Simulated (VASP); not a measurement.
Write the native input for VASP 6.6.1 that does the following.

| Property | Result |
| --- | --- |
| Task | single point |
| Functional | LDA |
| Potentials or basis | VASP PAW LDA potentials, release 64 (C) |
| Cutoff | 600 eV |
| k mesh | 9 × 9 × 9 |
| Occupations | gaussian, width 0.02 eV |
| Spin | no spin polarisation |
| Dipole correction | no |
| Further INCAR settings | ALGO = Normal; EDIFF = 1e-06; NBANDS = 11 |

The structure of C lies in POSCAR:

```
C
1.0
    0.0241429935      1.7889908964      1.7889908964
    1.7889908964      0.0241429935      1.7889908964
    1.7889908964      1.7889908964      0.0241429935
C
2
Direct
    0.0001080990      0.0001080990      0.0001080990
    0.2498919010      0.2498919010      0.2498919010
```

This cell differs from its parent crystal: strained cell.

One way to write it, as run:

INCAR

```
SYSTEM = C
  PREC = Accurate
  ENCUT = 600
  EDIFF = 1E-6
  ISMEAR = 0
  SIGMA = 0.02
  LREAL = .False.
  LASPH = .True.
  NELM = 120
  ALGO = Normal
  ISIF = 2
  LWAVE = .False.
  LCHARG = .True.
  LELF = .True.
  LVHAR = .True.
  NBANDS = 11
  GGA_COMPAT = .False.
```

KPOINTS

```
regular mesh
0
Gamma
  9 9 9
  0 0 0
```

Potentials or basis: VASP PAW LDA potentials, release 64 (C).

Run with:

```bash
$ cat potpaw_LDA.64/C/POTCAR > POTCAR
$ mpirun -np 1 vasp_std > vasp.out
```

Results of the run:

```
Pressure               : -7.4 GPa
Largest force          : 0.008 eV/Å
Band gap on the k mesh : 4.12 eV (least direct gap 5.14 eV)
```

Caveat: the cell differs from its parent crystal (strained cell); the cell stands under tension.

Run time: 11 s on 1 thread of Intel Xeon 8481C, with other jobs on the host, peak memory 0.12 GiB.
